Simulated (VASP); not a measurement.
# MgO (Fm-3m) in VASP: notebook

The runs below take MgO through elastic constants, with PBEsol.

Everything below comes from runs of VASP 6.6.1. Logs are shortened: lines on timing, memory, paths and dates and some standing lists are left out, and cuts for length are marked.

## (1) The cell of the first run

It takes space group Fm-3m (No. 225, cubic). The conventional cell has a = 4.157 Å, b = 4.157 Å, c = 4.157 Å, α = 90.00°, β = 90.00°, γ = 90.00°. Within 2.8 Å of Mg (site symmetry m-3m) lie 6 O at 2.08 Å. O (site symmetry m-3m) has 6 Mg at 2.08 Å within 2.8 Å.

## (2) Elastic constants, PBEsol

Input file INCAR:

```
PREC     = Accurate       # precision mode
ENCUT    = 600            # plane-wave cutoff, eV
EDIFF    = 1E-8           # SCF threshold, eV
ISMEAR   = 0              # smearing method
SIGMA    = 0.01           # smearing width, eV
LREAL    = False          # projectors in reciprocal space
LASPH    = True           # aspherical terms in the spheres
NELM     = 100            # most SCF steps
ALGO     = Normal         # electronic algorithm
ISIF     = 3              # what is computed and relaxed
LWAVE    = False          # write WAVECAR
LCHARG   = True           # write CHGCAR
GGA      = PS             # functional
NBANDS   = 11             # bands
IBRION   = 6              # ionic algorithm
NFREE    = 2            
POTIM    = 0.015          # step
NSW      = 1              # ionic steps
```

Input file KPOINTS:

```
Automatic mesh
0
Gamma
  10 10 10
```

Input file POSCAR:

```
MgO
1.0
    0.0000000000      2.0785902557      2.0785902557
    2.0785902557      0.0000000000      2.0785902557
    2.0785902557      2.0785902557      0.0000000000
Mg O
1 1
Direct
    0.0000000000      0.0000000000      0.0000000000
    0.5000000000      0.5000000000      0.5000000000
```

Potentials or basis: VASP PAW PBE potentials, release 64 (Mg, O).

Command:

```console
$ cat potpaw_PBE.64/Mg/POTCAR potpaw_PBE.64/O/POTCAR > POTCAR
$ mpirun -np 1 vasp_std > vasp.out
```

OUTCAR:

```text
PREC = Accurate
   ENCUT = 600
   EDIFF = 1E-8
   ISMEAR = 0
   LREAL = False
   LASPH = True
   NELM = 100
   ISIF = 3
   GGA = PS
   IBRION = 6
   NFREE = 2
   POTIM = 0.015
   NSW = 1

 ion  position               nearest neighbor table
   1  0.000  0.000  0.000-   2 2.08   2 2.08   2 2.08   2 2.08   2 2.08   2 2.08
   2  0.500  0.500  0.500-   1 2.08   1 2.08   1 2.08   1 2.08   1 2.08   1 2.08

  LATTYP: Found a face centered cubic cell.
 ALAT       =     4.1571805114

  Lattice vectors:

 A1 = (   0.0000000000,   2.0785902557,   2.0785902557)
 A2 = (   2.0785902557,   0.0000000000,   2.0785902557)
 A3 = (   2.0785902557,   2.0785902557,   0.0000000000)

Analysis of symmetry for initial positions (statically):
=====================================================================
 Subroutine PRICEL returns:
 Original cell was already a primitive cell.

 Routine SETGRP: Setting up the symmetry group for a
 face centered cubic supercell.

 Subroutine GETGRP returns: Found 48 space group operations
 (whereof 48 operations were pure point group operations)
 out of a pool of 48 trial point group operations.

The static configuration has the point symmetry O_h .

Analysis of symmetry for dynamics (positions and initial velocities):
=====================================================================
 Subroutine PRICEL returns:
 Original cell was already a primitive cell.

 Routine SETGRP: Setting up the symmetry group for a
 face centered cubic supercell.

 Subroutine GETGRP returns: Found 48 space group operations
 (whereof 48 operations were pure point group operations)
 out of a pool of 48 trial point group operations.

The dynamic configuration has the point symmetry O_h .

 Subroutine INISYM returns: Found 48 space group operations
 (whereof 48 operations are pure point group operations),
 and found     1 'primitive' translations

----------------------------------------------------------------------------------------

                                     Primitive cell

  volume of cell :      17.9613

  direct lattice vectors                    reciprocal lattice vectors
     0.000000000  2.078590256  2.078590256    -0.240547649  0.240547649  0.240547649
     2.078590256  0.000000000  2.078590256     0.240547649 -0.240547649  0.240547649
     2.078590256  2.078590256  0.000000000     0.240547649  0.240547649 -0.240547649

  length of vectors
     2.939570530  2.939570530  2.939570530     0.416640750  0.416640750  0.416640750

  position of ions in fractional coordinates (direct lattice)
     0.000000000  0.000000000  0.000000000
     0.500000000  0.500000000  0.500000000

  ion indices of the primitive-cell ions
   primitive index   ion index
                 1           1
                 2           2

----------------------------------------------------------------------------------------

 KPOINTS: Automatic mesh

Automatic generation of k-mesh.
 Grid dimensions read from file:
 generate k-points for:   10   10   10

 Generating k-lattice:

  Cartesian coordinates                     Fractional coordinates (reciprocal lattice)
    -0.024054765  0.024054765  0.024054765     0.100000000  0.000000000  0.000000000
     0.024054765 -0.024054765  0.024054765     0.000000000  0.100000000  0.000000000
     0.024054765  0.024054765 -0.024054765     0.000000000  0.000000000  0.100000000

  Length of vectors
[... 103 lines left out ...]

  energy without entropy =      -12.50107845  energy(sigma->0) =      -12.50107845

------------------------ aborting loop because EDIFF is reached ----------------------------------------

  FORCE on cell =-STRESS in cart. coord.  units (eV):
  Direction    XX          YY          ZZ          XY          YZ          ZX
  --------------------------------------------------------------------------------------
  -------------------------------------------------------------------------------------
  Total        0.7101607      0.7101607      0.7101607      0.0000000      0.0000000      0.0000000
  in kB       63.3476554     63.3476554     63.3476554      0.0000000      0.0000000      0.0000000
  external PRESSURE =      63.3476554 kB  Pullay stress =       0.0000000 kB
[... 89 lines left out ...]
  FREE ENERGIE OF THE ION-ELECTRON SYSTEM (eV)
  ---------------------------------------------------
  free  energy   TOTEN  =       -12.4856527215 eV

  energy  without entropy=      -12.4856527215  energy(sigma->0) =      -12.48565272

[... ionic steps 4 to 14 ...]

--------------------------------------- Ionic step       15  -------------------------------------------

 number of electron       8.0000000 magnetization

------------------------ aborting loop because EDIFF is reached ----------------------------------------
[... 67 lines left out ...]
--------------------------------------- Ionic step       17  -------------------------------------------

 number of electron       8.0000000 magnetization

 Free energy of the ion-electron system (eV)
  ---------------------------------------------------
  ext. energy  EPLUGINS =         0.00000000
  ---------------------------------------------------
  free energy    TOTEN  =       -12.50034460 eV

  energy without entropy =      -12.50034460  energy(sigma->0) =      -12.50034460

 E-fermi :   3.4259     XC(G=0): -11.5017

 val. band max:        3.3666804679   @ k =   0.0000   0.0000   0.0000
 cond. band min:       8.3921252803   @ k =   0.0000   0.0000   0.0000
 fundamental gap:      5.0254448124
 Fermi energy:         3.4258555010

 k-point     1 :       0.0000    0.0000    0.0000
  band No.  band energies     occupation
      1     -14.0472      2.00000
      2       3.3664      2.00000
      3       3.3667      2.00000
      4       3.3667      2.00000
      5       8.3921      0.00000
      6      19.2193      0.00000
      7      19.2198      0.00000
      8      19.2198      0.00000
      9      23.1655      0.00000
     10      25.0970      0.00000
     11      25.0977      0.00000
[... 309 lines left out ...]
 k-point    24 :       0.4000    0.3000    0.0000
  band No.  band energies     occupation
      1     -12.6882      2.00000
      2      -0.3915      2.00000
      3       1.9852      2.00000
      4       2.2191      2.00000
      5      13.1446      0.00000
      6      13.5759      0.00000
      7      17.2676      0.00000
      8      21.9317      0.00000
      9      22.1436      0.00000
     10      28.6183      0.00000
     11      31.0578      0.00000

 [... further k-points ...]
[... 5 lines left out ...]
  --------------------------------------------------------------------------------------
  -------------------------------------------------------------------------------------
  Total        0.7199908      0.7093813      0.7093813     -0.0000000      0.0000000      0.0000000
  in kB       64.2245168     63.2781374     63.2781374     -0.0000000      0.0000000      0.0000000
  external PRESSURE =      63.5935972 kB  Pullay stress =       0.0000000 kB
[... 17 lines left out ...]
  FREE ENERGIE OF THE ION-ELECTRON SYSTEM (eV)
  ---------------------------------------------------
  free  energy   TOTEN  =       -12.5003446036 eV

  energy  without entropy=      -12.5003446036  energy(sigma->0) =      -12.50034460

 INTERNAL STRAIN TENSORS FROM STRAINED CELLS
 ============================================

 INTERNAL STRAIN TENSOR FOR ION    1 for displacements in x,y,z  (eV/Angst):
          X           Y           Z          XY          YZ          ZX
  --------------------------------------------------------------------------------
  x    -0.00000     0.00000    -0.00000    -0.00000     0.00000    -0.00000
  y     0.00000    -0.00000     0.00000    -0.00000     0.00000     0.00000
  z    -0.00000    -0.00000     0.00000     0.00000    -0.00000     0.00000

 INTERNAL STRAIN TENSORS FROM DISPLACED ATOMS
 ============================================

 INTERNAL STRAIN TENSOR FOR ION    1 for displacements in x,y,z  (eV/Angst):
          X           Y           Z          XY          YZ          ZX
  --------------------------------------------------------------------------------
  x     0.00000     0.00000     0.00000     0.00000     0.00000     0.00000
  y     0.00000     0.00000     0.00000     0.00000     0.00000     0.00000
  z     0.00000     0.00000     0.00000     0.00000     0.00000     0.00000

 INTERNAL STRAIN TENSOR FOR ION    2 for displacements in x,y,z  (eV/Angst):
          X           Y           Z          XY          YZ          ZX
  --------------------------------------------------------------------------------
  x     0.00000     0.00000     0.00000     0.00000     0.00000     0.00000
  y     0.00000     0.00000     0.00000     0.00000     0.00000     0.00000
  z     0.00000     0.00000     0.00000     0.00000     0.00000     0.00000

 Eigenvectors and eigenvalues of the dynamical matrix
 ----------------------------------------------------

   1 f  =   12.856613 THz    80.780481 2PiTHz  428.850443 cm-1    53.170654 meV
             X         Y         Z           dx          dy          dz
      0.000000  0.000000  0.000000    -0.629370   -0.027862    0.012567
      2.078590  2.078590  2.078590     0.775590    0.034335   -0.015487
[... 21 lines left out ...]
   6 f/i=    0.000888 THz     0.005581 2PiTHz    0.029628 cm-1     0.003673 meV
             X         Y         Z           dx          dy          dz
      0.000000  0.000000  0.000000    -0.219198    0.608854    0.429195
      2.078590  2.078590  2.078590    -0.177873    0.494068    0.348280

--------------------------------------------------------------------------------------------------------

 ELASTIC MODULI CONTR FROM IONIC RELAXATION (kBar)
 Direction    XX          YY          ZZ          XY          YZ          ZX
 --------------------------------------------------------------------------------
 XX           0.0000      0.0000      0.0000      0.0000      0.0000      0.0000
 YY           0.0000      0.0000      0.0000      0.0000      0.0000      0.0000
 ZZ           0.0000      0.0000      0.0000      0.0000      0.0000      0.0000
 XY           0.0000      0.0000      0.0000      0.0000      0.0000      0.0000
 YZ           0.0000      0.0000      0.0000      0.0000      0.0000      0.0000
 ZX           0.0000      0.0000      0.0000      0.0000      0.0000      0.0000
 --------------------------------------------------------------------------------

 TOTAL ELASTIC MODULI (kBar)
 Direction    XX          YY          ZZ          XY          YZ          ZX
 --------------------------------------------------------------------------------
 XX        3514.2384    946.5926    946.5926     -0.0000      0.0000     -0.0000
 YY         946.5926   3514.2384    946.5926     -0.0000     -0.0000     -0.0000
 ZZ         946.5926    946.5926   3514.2384      0.0000      0.0000      0.0000
 XY          -0.0000     -0.0000      0.0000   1520.5928      0.0000     -0.0000
 YZ           0.0000     -0.0000      0.0000      0.0000   1520.5928     -0.0000
 ZX          -0.0000     -0.0000      0.0000     -0.0000     -0.0000   1520.5928
 --------------------------------------------------------------------------------
```

It took 5.4 min on 1 thread of AMD EPYC 9R45 (Zen 5), shared host; peak memory 0.22 GiB.

Results:

- Elastic constants C11, C12, C44: 358, 101, 152 GPa
- Voigt bulk modulus: 187 GPa
- Highest phonon frequency at Γ, LO-TO splitting left out: 429 cm⁻¹

Phonon frequencies in cm⁻¹ (negative: imaginary):
```csv
q point,frequencies
"(0.000, 0.000, 0.000)",0 0 0 429 429 429
```

Elastic tensor in Voigt notation (GPa, in the Cartesian axes of the cell as first typed):
```
358 101 101   0   0   0
101 358 101   0   0   0
101 101 358   0   0   0
  0   0   0 152   0   0
  0   0   0   0 152   0
  0   0   0   0   0 152
```

Clamped-ion elastic tensor (GPa):
```
358 101 101   0   0   0
101 358 101   0   0   0
101 101 358   0   0   0
  0   0   0 152   0   0
  0   0   0   0 152   0
  0   0   0   0   0 152
```

Note on the elastic constants: the cell is under a pressure of 6.3 GPa, the mean of the first three numbers on OUTCAR's first "in kB" line. With IBRION = 6, VASP's tables follow a convention in which the nine constants of the upper-left block (C11, C12, …, C33) lack the cell's pressure, while stability, moduli and sound speeds follow from the slopes of stress against strain, which include it. So 6.3 GPa was added to those nine, and the others, such as C44, are unchanged. That makes C11 358 GPa in place of 351, and the Voigt bulk modulus 187 GPa in place of 180. The table in the OUTCAR excerpt is as VASP printed it.

Caveat: the cell is under stress, which shifts elastic constants; the PAW data sets were made with another functional, which shifts forces and pressure a little.

## (3) Elastic constants, PBEsol

This run uses another cell than the first one, of 9.13 Å³/atom, 1.017 times its volume.

Input file INCAR:

```
SYSTEM = MgO
PREC = Accurate
ENCUT = 600
EDIFF = 1E-8
ISMEAR = 0
SIGMA = 0.01
LREAL = .FALSE.
LASPH = .TRUE.
NELM = 100
ALGO = Normal
ISIF = 3
LWAVE = .FALSE.
LCHARG = .FALSE.
GGA = PS
IBRION = 6
NFREE = 2
POTIM = 0.015
NSW = 1
```

Input file KPOINTS:

```
Automatic mesh
0
G
  10 10 10
  0 0 0
```

Input file POSCAR:

```
MgO
1.0
    0.0000000000      2.0901832218      2.0901832218
    2.0901832218      0.0000000000      2.0901832218
    2.0901832218      2.0901832218      0.0000000000
Mg O
1 1
Direct
    0.0000000000      0.0000000000      0.0000000000
    0.5000000000      0.5000000000      0.5000000000
```

Potentials or basis: VASP PAW PBE potentials, release 64 (Mg, O).

Command:

```console
$ cat potpaw_PBE.64/Mg/POTCAR potpaw_PBE.64/O/POTCAR > POTCAR
$ mpirun -np 1 vasp_std > vasp.out
```

It took 3.9 min on 1 thread of AMD EPYC 9R45 (Zen 5), shared host; peak memory 0.2 GiB.

Results (log left out):

* Elastic constants C11, C12, C44: 331, 96, 149 GPa
* Voigt bulk modulus: 174 GPa
* Highest phonon frequency at Γ, LO-TO splitting left out: 413 cm⁻¹

Phonon frequencies in cm⁻¹ (negative: imaginary):
```csv
q point,frequencies
"(0.000, 0.000, 0.000)",0 0 0 413 413 413
```

Elastic tensor in Voigt notation (GPa, in the Cartesian axes of the cell as first typed):
```
331  96  96   0   0   0
 96 331  96   0   0   0
 96  96 331   0   0   0
  0   0   0 149   0   0
  0   0   0   0 149   0
  0   0   0   0   0 149
```

Clamped-ion elastic tensor (GPa):
```
331  96  96   0   0   0
 96 331  96   0   0   0
 96  96 331   0   0   0
  0   0   0 149   0   0
  0   0   0   0 149   0
  0   0   0   0   0 149
```

Note on the elastic constants: here the cell is under a pressure of 3.3 GPa, so 3.3 GPa was added to the nine constants of the upper-left block (C11, C12, …, C33). That makes C11 331 GPa in place of 327, and the Voigt bulk modulus 174 GPa in place of 171.

Caveat: the cell is under stress, which shifts elastic constants; the PAW data sets were made with another functional, which shifts forces and pressure a little.

## (4) Elastic constants, PBEsol

This run uses another cell than the first one, of 9.24 Å³/atom, 1.029 times its volume.

Input file INCAR:

```
ALGO     = Normal         # electronic algorithm
EDIFF    = 1E-8           # SCF threshold, eV
ENCUT    = 600            # plane-wave cutoff, eV
GGA      = PS             # functional
IBRION   = 6              # ionic algorithm
ISIF     = 3              # what is computed and relaxed
ISMEAR   = 0              # smearing method
LASPH    = T              # aspherical terms in the spheres
LCHARG   = T              # write CHGCAR
LREAL    = F              # projectors in reciprocal space
LWAVE    = F              # write WAVECAR
NELM     = 60             # most SCF steps
NFREE    = 2            
NSW      = 1              # ionic steps
POTIM    = 0.015          # step
PREC     = Accurate       # precision mode
SIGMA    = 0.01           # smearing width, eV
```

Input file KPOINTS:

```
k-points
0
Gamma
  10 10 10
```

Input file POSCAR:

```
MgO
1.0
    0.0000000000      2.0983923949      2.0983923949
    2.0983923949      0.0000000000      2.0983923949
    2.0983923949      2.0983923949      0.0000000000
Mg O
1 1
Direct
    0.0000000000      0.0000000000      0.0000000000
    0.5000000000      0.5000000000      0.5000000000
```

Command:

```console
$ cat potpaw_PBE.64/Mg/POTCAR potpaw_PBE.64/O/POTCAR > POTCAR
$ mpirun -np 1 vasp_std > vasp.out
```

Wall time 4 min (1 thread of AMD EPYC 9R45 (Zen 5), shared host); peak memory 0.2 GiB.

It converged, with:

```
Elastic constants C11, C12, C44                         : 312, 93, 147 GPa
Voigt bulk modulus                                      : 166 GPa
Highest phonon frequency at Γ, LO-TO splitting left out : 402 cm⁻¹
```

Phonon frequencies in cm⁻¹ (negative: imaginary):
| q point | frequencies |
| --- | --- |
| (0.000, 0.000, 0.000) | 0 0 0 402 402 402 |

Elastic tensor in Voigt notation (GPa, in the Cartesian axes of the cell as first typed):
```
312  93  93   0   0   0
 93 312  93   0   0   0
 93  93 312   0   0   0
  0   0   0 147   0   0
  0   0   0   0 147   0
  0   0   0   0   0 147
```

Clamped-ion elastic tensor (GPa):
```
312  93  93   0   0   0
 93 312  93   0   0   0
 93  93 312   0   0   0
  0   0   0 147   0   0
  0   0   0   0 147   0
  0   0   0   0   0 147
```

Note on the elastic constants: here the cell is under a pressure of 1.3 GPa, so 1.3 GPa was added to the nine constants of the upper-left block (C11, C12, …, C33). That makes C11 312 GPa in place of 311, and the Voigt bulk modulus 166 GPa in place of 165.

Caveat: the cell is under stress, which shifts elastic constants; the PAW data sets were made with another functional, which shifts forces and pressure a little.
